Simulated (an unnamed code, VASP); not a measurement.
**Two plane-wave programs on HfB2**

Contents of INCAR:

```
SYSTEM = HfB2
PREC = Accurate ; ENCUT = 500
EDIFF = 1E-7 ; ISMEAR = -1
SIGMA = 0.15 ; LREAL = .FALSE.
LASPH = .TRUE. ; NELM = 120
ALGO = Normal ; ISIF = 3
LWAVE = .FALSE. ; LCHARG = .FALSE.
GGA = CA ; IBRION = 2
NSW = 80 ; EDIFFG = -0.001
GGA_COMPAT = .FALSE. ; NELMIN = 4
```

Contents of KPOINTS:

```
regular mesh
0
G
  15 15 10
  0 0 0
```

The input POSCAR:

```
HfB2
1.0
    3.1036745158      0.0000000000      0.0000000000
   -1.5518372579      2.6878609758      0.0000000000
    0.0000000000      0.0000000000      3.4202793460
Hf B
1 2
Direct
    0.0000000000      0.0000000000      0.0000000000
    0.3333333333      0.6666666667      0.5000000000
    0.6666666667      0.3333333333      0.5000000000
```

Input for the unnamed code:

```yaml
crystal:
  lattice:
    - [3.1036745158, 0.0, 0.0]
    - [-1.5518372579, 2.6878609758, 0.0]
    - [0.0, 0.0, 3.420279346]
  atoms:
    - { symbol: Hf, position: [0.0, 0.0, 0.0] }
    - { symbol: B, position: [0.3333333333, 0.6666666667, 0.5] }
    - { symbol: B, position: [0.6666666667, 0.3333333333, 0.5] }
basis:
  ecutwfc: 600.0
kpoints:
  mp_grid: { grid: [15, 15, 10] }
hamiltonian:
  xc: lda
  pseudopotentials: { kind: paw, paw: { folder: soft_1 } }
scf:
  occupations: { method: fermi_dirac, width: 0.15 }
output:
  forces: true
  stress: true
  eigenvalues: true
relax:
  adjacent_minimum: "off"
  f_tol: 0.001
  max_steps: 60
  cell: { stress_tol: 0.01 }
```

Alike in both runs: task relaxation of cell and atoms; functional LDA; k mesh 15 × 15 × 10; occupations fermi-dirac, width 0.15 eV; no spin polarisation.

```csv
,VASP,unnamed code
version,VASP 6.6.1,unnamed code
potentials or method,"VASP PAW LDA potentials, release 64 (Hf_pv, B), cutoff 500 eV","scalar-relativistic, plane waves, PAW"
valence electrons in the cell,16,32
```

|  | VASP | unnamed code | unnamed code less VASP |
| --- | --- | --- | --- |
| gap on the k mesh at the Fermi level, each at its own relaxed structure (eV) | none | none | - |
| relaxed volume (Å³/atom) | 9.54 | 9.51 | -0.025 |
| relaxed cell length with the largest relative difference (Å) | 3.428 | 3.421 | -0.0067 |

LDA's correlation is that of Perdew and Zunger in VASP and of Perdew and Wang (1992) in the unnamed code. A gap of «none» marks a metal or a gap that the smearing closes. VASP's potentials hold 16 valence electrons a cell and the unnamed code's 32, so a difference there can come from the potentials and not from the codes.

Spin-orbit coupling is off throughout.

Time and hardware:

- unnamed code: 7.7 s of wall time on 4 threads of an Intel Xeon Platinum 8488C (Sapphire Rapids), started by `dft run input.yaml --threads 4 --pin off --max-ram 10240MiB --backend cpu --events-out ev --progress --plain --runs-dir out`.

Each time is that of a single run on a host shared with other jobs, which can slow it. The unnamed code's time covers its whole relaxation, of 4 steps. The unnamed code was a development build.
